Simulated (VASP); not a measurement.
Write the native input for VASP 6.6.1 that does the following.

```
Task                   : single point
Functional             : PBE
Potentials or basis    : VASP PAW PBE potentials, release 64 (Be, Te)
Cutoff                 : 520 eV
k mesh                 : 8 × 8 × 8
Occupations            : fermi-dirac, width 0.02 eV
Spin                   : no spin polarisation
Dipole correction      : no
Further INCAR settings : ALGO = Normal; EDIFF = 1e-06; NBANDS = 11
```

The structure of BeTe lies in POSCAR:

```
BeTe
1.0
   -0.0428536366      2.8286228760      2.8286228760
    2.8286228760     -0.0428536366      2.8286228760
    2.7857692395      2.7857692395      0.0000000000
Be Te
1 1
Direct
   -0.0016618570     -0.0016618570      0.0016618570
    0.2516618570      0.2516618570      0.2483381430
```

This cell differs from its parent crystal: shear xy strain -3.0%.

One way to write it, as run:

INCAR

```
  PREC = Accurate
  ENCUT = 520
  EDIFF = 1E-6
  ISMEAR = -1
  SIGMA = 0.02
  LREAL = F
  LASPH = T
  NELM = 100
  ALGO = Normal
  ISIF = 2
  LWAVE = F
  LCHARG = F
  GGA = PE
  NBANDS = 11
```

KPOINTS

```
regular mesh
0
Gamma
  8 8 8
```

Potentials or basis: VASP PAW PBE potentials, release 64 (Be, Te).

The run is started by

```console
$ cat potpaw_PBE.64/Be/POTCAR potpaw_PBE.64/Te/POTCAR > POTCAR
$ mpirun -np 1 vasp_std > vasp.out
```

Results of the run:

```json
{
  "Pressure": "0.4 GPa",
  "Largest force": "0.009 eV/Å",
  "Band gap on the k mesh": "1.84 eV, indirect (least direct gap 3.32 eV)"
}
```

Caveat: the cell differs from its parent crystal (shear xy strain -3.0%); spin-orbit coupling is left out, which moves the levels of the heavy elements.

Wall time 42 s on 1 thread of AMD EPYC 7R43 64-Core Processor (Zen 3), on a shared host, peak memory 0.17 GiB.
